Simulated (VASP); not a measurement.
Write the native input for VASP 6.6.1 that does the following.

```
Task                   : single point
Functional             : LDA
Potentials or basis    : VASP PAW LDA potentials, release 64 (S, Ta_pv)
Cutoff                 : 400 eV
k mesh                 : 12 × 12 × 1
Occupations            : gaussian, width 0.04 eV
Spin                   : no spin polarisation
Dipole correction      : yes
Further INCAR settings : ALGO = Normal; EDIFF = 1e-06; NBANDS = 18; NELMDL = -8
```

The structure of TaS2 lies in POSCAR:

```
TaS2
1.0
    3.2274945562      0.0000000000      0.0000000000
   -1.6137472781      2.7950922762      0.0000000000
    0.0000000000      0.0000000000     24.3200000000
S Ta
2 1
Direct
    0.6666666667      0.3333333333      0.3142612362
    0.6666666667      0.3333333333      0.4431580998
    0.3333333333      0.6666666667      0.3789660819
```

One way to write it, as run:

INCAR

```
SYSTEM = TaS2
ALGO = Normal
DIPOL = 0.5 0.5 0.379
EDIFF = 1E-6
ENCUT = 400
GGA = CA
GGA_COMPAT = .False.
IDIPOL = 3
ISIF = 2
ISMEAR = 0
LASPH = .True.
LCHARG = .False.
LDIPOL = .True.
LREAL = .False.
LWAVE = .False.
NBANDS = 18
NELM = 120
NELMDL = -8
PREC = Accurate
SIGMA = 0.04
```

KPOINTS

```
k-points
0
Gamma
  12 12 1
  0 0 0
```

Potentials or basis: VASP PAW LDA potentials, release 64 (S, Ta_pv).

Launch:

```bash
$ cat potpaw_LDA.64/S/POTCAR potpaw_LDA.64/Ta_pv/POTCAR > POTCAR
$ mpirun -np 1 vasp_std > vasp.out
```

Results of the run:

| Property | Result |
| --- | --- |
| Largest force | 0.159 eV/Å |
| Band gap on the k mesh | zero (an odd number of electrons rules out a gap without spin polarisation) |

Caveat: spin-orbit coupling is left out, which moves the levels of the heavy elements; an odd number of electrons without spin polarisation forces a metal; a magnetic or distorted state may lie lower.

It took 75 s on 1 thread of Intel Xeon 8481C, with other jobs on the host, peak memory 0.24 GiB.
